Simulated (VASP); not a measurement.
# Rb (Im-3m) in VASP: a series of runs

The runs below take Rb through single point, with r2SCAN.

Everything below comes from runs of VASP 6.6.1. Logs are shortened: lines on timing, memory, paths and dates and some standing lists are left out, and cuts for length are marked.

### Step 1. The cell of the first run

Symmetry: Im-3m, No. 229, cubic system. The conventional cell has a = 5.617 Å, b = 5.617 Å, c = 5.617 Å, α = 90.00°, β = 90.00°, γ = 90.00°.

### Step 2. Single point, r2SCAN (88.61 Å³/atom)

Input file POSCAR:

```
Rb
1.0
   -2.8084764021      2.8084764021      2.8084764021
    2.8084764021     -2.8084764021      2.8084764021
    2.8084764021      2.8084764021     -2.8084764021
Rb
1
Direct
    0.0000000000      0.0000000000      0.0000000000
```

Input file INCAR.step1:

```
  PREC = Accurate
  ENCUT = 550
  ISMEAR = 0
  SIGMA = 0.1
  LREAL = F
  LASPH = T
  NELM = 120
  NBANDS = 10
  GGA = PE
  ALGO = Normal
  EDIFF = 1E-5
  LWAVE = T
  LCHARG = F
  GGA_COMPAT = F
```

Input file INCAR.step2:

```
  PREC = Accurate
  ENCUT = 550
  EDIFF = 1E-6
  ISMEAR = 0
  SIGMA = 0.1
  LREAL = F
  LASPH = T
  NELM = 120
  ALGO = Normal
  ISIF = 2
  LWAVE = F
  LCHARG = F
  METAGGA = R2SCAN
  LMIXTAU = T
  NBANDS = 10
  ISTART = 1
  GGA_COMPAT = F
```

Input file KPOINTS:

```
regular mesh
0
Gamma
  10 10 10
```

Potentials or basis: VASP PAW PBE potentials, release 64 (Rb_sv).

Run with:

```
> cat potpaw_PBE.64/Rb_sv/POTCAR > POTCAR
> cp INCAR.step1 INCAR
> mpirun -np 1 vasp_std > vasp.out
> cp INCAR.step2 INCAR
> mpirun -np 1 vasp_std > vasp.out
```

OUTCAR:

```text
PREC = Accurate
   ENCUT = 550
   EDIFF = 1E-6
   ISMEAR = 0
   LREAL = F
   LASPH = T
   NELM = 120
   ISIF = 2
   METAGGA = R2SCAN
   ISTART = 1

 ion  position               nearest neighbor table
   1  0.000  0.000  0.000-

  LATTYP: Found a body centered cubic cell.
 ALAT       =     5.6169528042

  Lattice vectors:

 A1 = (  -2.8084764021,   2.8084764021,   2.8084764021)
 A2 = (   2.8084764021,  -2.8084764021,   2.8084764021)
 A3 = (   2.8084764021,   2.8084764021,  -2.8084764021)

Analysis of symmetry for initial positions (statically):
=====================================================================
 Subroutine PRICEL returns:
 Original cell was already a primitive cell.

 Routine SETGRP: Setting up the symmetry group for a
 body centered cubic supercell.

 Subroutine GETGRP returns: Found 48 space group operations
 (whereof 48 operations were pure point group operations)
 out of a pool of 48 trial point group operations.

The static configuration has the point symmetry O_h .

Analysis of symmetry for dynamics (positions and initial velocities):
=====================================================================
 Subroutine PRICEL returns:
 Original cell was already a primitive cell.

 Routine SETGRP: Setting up the symmetry group for a
 body centered cubic supercell.

 Subroutine GETGRP returns: Found 48 space group operations
 (whereof 48 operations were pure point group operations)
 out of a pool of 48 trial point group operations.

The dynamic configuration has the point symmetry O_h .

 Subroutine INISYM returns: Found 48 space group operations
 (whereof 48 operations are pure point group operations),
 and found     1 'primitive' translations

----------------------------------------------------------------------------------------

                                     Primitive cell

  volume of cell :      88.6079

  direct lattice vectors                    reciprocal lattice vectors
    -2.808476402  2.808476402  2.808476402     0.000000000  0.178032473  0.178032473
     2.808476402 -2.808476402  2.808476402     0.178032473  0.000000000  0.178032473
     2.808476402  2.808476402 -2.808476402     0.178032473  0.178032473  0.000000000

  length of vectors
     4.864423820  4.864423820  4.864423820     0.251775938  0.251775938  0.251775938

  position of ions in fractional coordinates (direct lattice)
[... 80 lines left out ...]
   NSW    =      0    number of steps for IOM
   IBRION =     -1    ionic relax: 0-MD 1-quasi-New 2-CG
   NFREE  =      0    steps in history (QN), initial steepest desc. (CG)
   ISIF   =      2    stress and relaxation
   ISYM   =      2    0-nonsym 1-usesym 2-fastsym
   POTIM  = 0.5000    time-step for ionic-motion
   TEBEG  =    0.0;   TEEND  =   0.0 temperature during run
   PSTRESS=    0.0 pullay stress
   NELECT =       9.0000    total number of electrons
   NUPDOWN=      -1.0000    fix difference up-down
   EMIN   =  10.00;   EMAX   =-10.00  energy-range for DOS
   EFERMI =   0.00;   METHOD = LEGACY
   ISMEAR =     0;   SIGMA  =   0.10  broadening in eV -4-tet -1-fermi 0-gaus
   EFERMI_NEDOS =   21; number of points for ismear=-14 and -15
   IALGO  =     38    algorithm
   IMIX   =      4    mixing-type and parameters
     AMIX     =   0.40;   BMIX     =  1.00
     AMIX_MAG =   1.60;   BMIX_MAG =  1.00
  volume/ion in A,a.u.               =      88.61       597.96
  Fermi-wavevector in a.u.,A,eV,Ry     =   0.763833  1.443434  7.938188  0.583440
  Thomas-Fermi vector in A             =   1.863601
   LORBIT       =      0    0 simple, 1 ext, 2 COOP (PROOUT), +10 PAW based schemes
   METAGGA = R2SCAN    functional components
   LHFCALC =     F    Hartree Fock is set to
   AEXX    =    0.0000 exact exchange contribution
   IVDW    =     0    specifies the selected vdW correction
   LEPSILON=     F    determine dielectric tensor
   LRPA    =     F    only Hartree local field effects (RPA)
 non-spin polarized calculation
 Gauss-broadening in eV      SIGMA  =   0.10
  energy-cutoff  :      550.00
  volume of cell :       88.61
 maximum number of plane-waves:      2619
 NGX is ok and might be reduce to    40

 number of electron       9.0000000 magnetization

 Free energy of the ion-electron system (eV)
  ---------------------------------------------------
  ext. energy  EPLUGINS =         0.00000000
  ---------------------------------------------------
  free energy    TOTEN  =       -13.91463264 eV

  energy without entropy =      -13.90896879  energy(sigma->0) =      -13.91180072

 E-fermi :   0.1383     XC(G=0):  -5.7904

 val. band max:        0.1349858396   @ k =   0.3000   0.2000   0.0000
 cond. band min:       0.2153129231   @ k =  -0.4000   0.4000   0.2000
 fundamental gap:      0.0803270835
 Fermi energy:         0.1383326246

 k-point     1 :       0.0000    0.0000    0.0000
  band No.  band energies     occupation
      1     -29.9328      2.00000
      2     -13.4195      2.00000
      3     -13.4195      2.00000
      4     -13.4195      2.00000
      5      -1.9935      2.00000
      6       4.2702      0.00000
      7       4.2702      0.00000
      8       4.2702      0.00000
      9       5.2624      0.00000
     10       5.2624      0.00000
[... 287 lines left out ...]
 k-point    24 :      -0.3000    0.3000    0.1000
  band No.  band energies     occupation
      1     -29.9290      2.00000
      2     -13.4890      2.00000
      3     -13.4459      2.00000
      4     -13.4276      2.00000
      5      -0.7990      2.00000
      6       2.4258      0.00000
      7       3.3668      0.00000
      8       4.2908      0.00000
      9       5.2860      0.00000
     10       5.7712      0.00000

 [... further k-points ...]

------------------------ aborting loop because EDIFF is reached ----------------------------------------

  FORCE on cell =-STRESS in cart. coord.  units (eV):
  Direction    XX          YY          ZZ          XY          YZ          ZX
  --------------------------------------------------------------------------------------
  -------------------------------------------------------------------------------------
  Total        0.1179198      0.1179198      0.1179198     -0.0000000      0.0000000     -0.0000000
  in kB        2.1321857      2.1321857      2.1321857     -0.0000000      0.0000000     -0.0000000
  external PRESSURE =       2.1321857 kB  Pullay stress =       0.0000000 kB

 VOLUME and BASIS-vectors are now :
 -----------------------------------------------------------------------------
  energy-cutoff  :      550.00
  volume of cell :       88.61
      direct lattice vectors                 reciprocal lattice vectors
    -2.808476402  2.808476402  2.808476402     0.000000000  0.178032473  0.178032473
     2.808476402 -2.808476402  2.808476402     0.178032473  0.000000000  0.178032473
     2.808476402  2.808476402 -2.808476402     0.178032473  0.178032473  0.000000000

 POSITION                                       TOTAL-FORCE (eV/Angst)
 -----------------------------------------------------------------------------------
      0.00000      0.00000      0.00000        -0.000000      0.000000     -0.000000
 -----------------------------------------------------------------------------------
    total drift:                                0.000000      0.000000     -0.000000

  FREE ENERGIE OF THE ION-ELECTRON SYSTEM (eV)
  ---------------------------------------------------
  free  energy   TOTEN  =       -13.9146326427 eV

  energy  without entropy=      -13.9089687879  energy(sigma->0) =      -13.91180072
```

OUTCAR.step1:

```text
PREC = Accurate
   ENCUT = 550
   ISMEAR = 0
   LREAL = F
   LASPH = T
[... 528 lines left out ...]

 POSITION                                       TOTAL-FORCE (eV/Angst)
 -----------------------------------------------------------------------------------
      0.00000      0.00000      0.00000         0.000000      0.000000      0.000000
 -----------------------------------------------------------------------------------
    total drift:                                0.000000      0.000000     -0.000000

  FREE ENERGIE OF THE ION-ELECTRON SYSTEM (eV)
  ---------------------------------------------------
  free  energy   TOTEN  =        -0.9351477117 eV

  energy  without entropy=       -0.9289291644  energy(sigma->0) =       -0.93203844
```

Run time: 3.3 min. Hardware: 1 thread of Intel Xeon (Emerald Rapids), shared host; peak memory 0.27 GiB.

What came out:

```
Free energy            : -13.9146 eV
Pressure               : 0.2 GPa
Band gap on the k mesh : zero (an odd number of electrons rules out a gap without spin polarisation)
```

Caveat: the PAW data sets were made with another functional, which shifts forces and pressure a little.

### Step 3. Single point, r2SCAN (99.92 Å³/atom)

This run uses another cell than the first one, of 99.92 Å³/atom.

Input file POSCAR:

```
Rb
1.0
   -2.9232331140      2.9232331140      2.9232331140
    2.9232331140     -2.9232331140      2.9232331140
    2.9232331140      2.9232331140     -2.9232331140
Rb
1
Direct
    0.0000000000      0.0000000000      0.0000000000
```

Input file INCAR.step1:

```
SYSTEM = Rb
PREC = Accurate
ENCUT = 550
ISMEAR = 0
SIGMA = 0.1
LREAL = .False.
LASPH = .True.
NELM = 120
NBANDS = 10
GGA = PE
ALGO = Normal
EDIFF = 1E-5
LWAVE = .True.
LCHARG = .False.
GGA_COMPAT = .False.
```

Input file INCAR.step2:

```
SYSTEM = Rb
PREC = Accurate
ENCUT = 550
EDIFF = 1E-6
ISMEAR = 0
SIGMA = 0.1
LREAL = .False.
LASPH = .True.
NELM = 120
ALGO = Normal
ISIF = 2
LWAVE = .False.
LCHARG = .False.
METAGGA = R2SCAN
LMIXTAU = .True.
NBANDS = 10
ISTART = 1
GGA_COMPAT = .False.
```

Input file KPOINTS:

```
Automatic mesh
0
Gamma
  10 10 10
  0 0 0
```

Potentials or basis: VASP PAW PBE potentials, release 64 (Rb_sv).

Run with:

```
> cat potpaw_PBE.64/Rb_sv/POTCAR > POTCAR
> cp INCAR.step1 INCAR
> mpirun -np 1 vasp_std > vasp.out
> cp INCAR.step2 INCAR
> mpirun -np 1 vasp_std > vasp.out
```

Run time: 1.8 min. Hardware: 1 thread of Intel Xeon 8481C, shared host; peak memory 0.27 GiB.

The run converged. Its results:

```yaml
Free_energy: -13.9168 eV
Pressure: -0.1 GPa
Band_gap_on_the_k_mesh: zero (an odd number of electrons rules out a gap without spin polarisation)
```

Levels at points of the mesh, in eV from the Fermi level:
| k point | band 1 | band 2 | band 3 | band 4 | band 5 | band 6 | band 7 | band 8 | band 9 | band 10 |
| --- | --- | --- | --- | --- | --- | --- | --- | --- | --- | --- |
| (0.00, 0.00, 0.00) | -30.13 | -13.63 | -13.63 | -13.63 | -1.97 | 4.02 | 4.02 | 4.02 | 4.94 | 4.94 |
| (0.50, 0.00, 0.00) | -30.13 | -13.70 | -13.65 | -13.63 | 0.37 | 0.65 | 2.85 | 4.60 | 5.28 | 5.58 |
| (0.50, 0.50, 0.50) | -30.13 | -13.68 | -13.68 | -13.68 | 1.38 | 1.38 | 3.27 | 3.27 | 3.27 | 5.16 |

Caveat: the PAW data sets were made with another functional, which shifts forces and pressure a little.

The gap in the log of VASP goes by the Fermi energy; the results here count the filled bands.